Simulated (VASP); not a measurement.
Set up this calculation in VASP 6.6.1, as the native input.

* Task: single point
* Functional: PBE
* Potentials or basis: VASP PAW PBE potentials, release 64 (Cs_sv, P, Ge_d)
* Cutoff: 410 eV
* k mesh: 3 × 3 × 3, shifted
* Occupations: fermi-dirac, width 0.0882 eV
* Spin: no spin polarisation
* Dipole correction: no
* Further INCAR settings: ALGO = Normal; EDIFF = 1e-06; NBANDS = 51

The structure of Cs4GeP6 (a cell with a defect) lies in POSCAR:

```
Cs4GeP6
1.0
   -5.1160850000     -0.0164410000      4.8485430000
    5.1020620000      0.0039840000      4.8337270000
    0.0083490000      7.6692080000      4.8312370000
Cs P Ge
4 6 1
Direct
    0.7539100000      0.2553060000      0.4933750000
    0.2498860000      0.7507250000      0.5003000000
    0.7113090000      0.2885350000      0.9992080000
    0.2849230000      0.7092930000      0.0024080000
    0.1226920000      0.1232760000      0.1392320000
    0.2720140000      0.2708720000      0.8547560000
    0.8626920000      0.8777840000      0.8588220000
    0.7290030000      0.7385860000      0.1396760000
    0.8587780000      0.8576270000      0.2840660000
    0.1471250000      0.1355820000      0.7203930000
    0.7584160000      0.7696430000      0.5228500000
```

The input as run:

INCAR

```
  ALGO = Normal
  EDIFF = 1E-6
  ENCUT = 410
  GGA = PE
  GGA_COMPAT = False
  ISIF = 2
  ISMEAR = -1
  LASPH = True
  LCHARG = True
  LELF = True
  LREAL = False
  LVHAR = True
  LWAVE = False
  NBANDS = 51
  NELM = 120
  PREC = Accurate
  SIGMA = 0.0882
```

KPOINTS

```
Automatic mesh
0
Gamma
  3 3 3
  0.5 0 0
```

Potentials or basis: VASP PAW PBE potentials, release 64 (Cs_sv, P, Ge_d).

The run is started by

```console
$ cat potpaw_PBE.64/Cs_sv/POTCAR potpaw_PBE.64/P/POTCAR potpaw_PBE.64/Ge_d/POTCAR > POTCAR
$ mpirun -np 1 vasp_std > vasp.out
```

Results of the run:

```yaml
Pressure: 3.5 GPa
Largest_force: 10.227 eV/Å
Band_gap_on_the_k_mesh: zero (bands 40 and 41 overlap by 0.02 eV)
```

Caveat: spin-orbit coupling is left out, which moves the levels of the heavy elements.

Wall time 5 min on 1 thread of Intel(R) Xeon(R) Platinum 8259CL CPU @ 2.50GHz (Skylake/Cascade Lake), with other jobs on the host, peak memory 0.43 GiB.
